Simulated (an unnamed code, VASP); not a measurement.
MgS in VASP and in the unnamed code

```
Mg S
1.0
     0.00000    2.53661    2.73173
     2.53661    0.00000    2.73173
     2.53661    2.53661    0.00000
Mg S
1 1
Direct
  0.00000 0.00000 0.00000
  0.50000 0.50000 0.50000
```

Change from the starting cell: strain -0.025 along x and y, +0.050 along z, atoms carried along.

Alike in both runs: task single point; functional PBE; k mesh 8 × 8 × 8; occupations gaussian, width 0.05 eV; no spin polarisation.

|  | VASP | unnamed code |
| --- | --- | --- |
| version | VASP 6.6.1 | unnamed code |
| potentials or method | VASP PAW PBE potentials, release 64 (Mg, S) | scalar-relativistic, plane waves, PAW |
| plane-wave cutoff (eV) | 600 | 420 |
| valence electrons in the cell | 8 | 16 |

|  | VASP | unnamed code | unnamed code less VASP |
| --- | --- | --- | --- |
| gap on the k mesh at the Fermi level (eV) | 2.53 | 2.54 | +0.013 |
| least direct gap on the mesh (eV) | 3.56 | 3.57 | +0.010 |
| pressure (GPa) | 1.9 | 2.2 | +0.27 |
| traceless stress, the component that is largest in VASP (GPa) | -4.80 | -4.83 | -0.029 |

VASP's potentials hold 8 valence electrons a cell and the unnamed code's 16, so a difference there can come from the potentials and not from the codes.

Run times:

- unnamed code: 0.75 s of wall time on 1 thread of a virtual AMD Turin (Zen 5), started by `dft run input.yaml --threads 1 --pin off --max-ram 2560MiB --backend cpu --events-out ev --progress --plain --runs-dir out`.

Each time is that of a single run on a host shared with other jobs, which can slow it. A time includes anything else that the run computed. The unnamed code was a development build.
